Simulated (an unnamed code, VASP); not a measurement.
# One calculation of Zr, two programs

```
Zr
1.0
     3.18359    0.00000    0.00000
    -1.59179    2.75707    0.00000
     0.00000    0.00000    5.11555
Zr
2
Cartesian
  0.0000 1.8380 1.2789
  1.5918 0.9190 3.8367
```

Alike in both runs: functional PBE; dispersion D3(BJ); k mesh 15 × 15 × 8; occupations gaussian, width 0.1 eV; no spin polarisation.

The unnamed code relaxed the structure, and its values are those at the end. VASP's run is a single point on that final structure, the one shown.

|  | VASP | unnamed code |
| --- | --- | --- |
| version | VASP 6.6.1 | unnamed code |
| potentials or method | VASP PAW PBE potentials, release 64 (Zr_sv) | scalar-relativistic, plane waves, PAW |
| plane-wave cutoff (eV) | 500 | 420 |
| valence electrons in the cell | 24 | 24 |

```tsv
	VASP	unnamed code	unnamed code less VASP
gap on the k mesh at the Fermi level (eV)	none	none	-
pressure (GPa)	0.0	0.0	-0.01
```

A gap of «none» marks a metal or a gap that the smearing closes.

How long it took:

|  | unnamed code | VASP |
| --- | --- | --- |
| wall time | 12 s | not given |
| run on | 2 threads | 1 core |
| processor | Intel Xeon Platinum 8488C (Sapphire Rapids) | Intel Xeon 8259CL |
| launch command | `dft run input.yaml --threads 2 --pin off --max-ram 5120MiB --backend cpu --events-out ev --progress --plain --runs-dir out` | `mpirun -np 1 vasp_std > vasp.out` |

Each run was timed once on a host shared with other jobs, which can slow it. The unnamed code's time covers its whole relaxation, of 5 steps. The unnamed code was a development build.
